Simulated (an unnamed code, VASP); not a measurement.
**Ta4H3: VASP beside the unnamed code**

```
Ta H
1.0
     4.62605    0.00000    0.00000
    -2.31303    4.00628    0.00000
     0.00000    0.00000    5.07712
Ta H
4 3
Direct
  0.33333 0.66667 0.33124
  0.66667 0.33333 0.66876
  0.00000 0.00000 0.25801
  0.00000 0.00000 0.74199
  0.50000 0.00000 0.00000
  0.00000 0.50000 0.00000
  0.50000 0.50000 0.00000
```

Alike in both runs: functional PBE; k mesh 5 × 5 × 3; occupations gaussian, width 0.2 eV; no spin polarisation.

The unnamed code relaxed the structure, and its values are those at the end. VASP's run is a single point on that final structure, the one shown.

```csv
,VASP,unnamed code
version,VASP 6.6.1,unnamed code
potentials or method,"VASP PAW PBE potentials, release 64 (Ta_pv, H)","scalar-relativistic, plane waves, PAW"
plane-wave cutoff (eV),500,420
valence electrons in the cell,47,55
```

The unnamed code gave:

* gap on the k mesh at the Fermi level (eV): none
* pressure (GPa): 0.1
* rms of the force components (eV/Å): 0.003

Question: What did VASP give for the same quantities?

Answer: gap on the k mesh at the Fermi level (eV): none; pressure (GPa): 0.2; rms of the force components (eV/Å): 0.004.

A gap of «none» marks a metal or a gap that the smearing closes. VASP's potentials hold 47 valence electrons a cell and the unnamed code's 55, so a difference there can come from the potentials and not from the codes.

The k mesh is coarse, so the values compare programs but aren't converged. Spin-orbit coupling is off throughout.

Run times:

|  | VASP | unnamed code |
| --- | --- | --- |
| wall time | not given | 31 s |
| run on | 1 core | 1 thread |
| processor | Intel Xeon 8259CL | Intel Xeon Platinum 8488C (Sapphire Rapids) |
| launch command | `mpirun -np 1 vasp_std > vasp.out` | `dft run input.yaml --threads 1 --pin off --max-ram 2560MiB --backend cpu --events-out ev --progress --plain --runs-dir out` |

Each run was timed once on a host shared with other jobs, which can slow it. The unnamed code's time covers its whole relaxation, of 15 steps. The unnamed code was a development build.
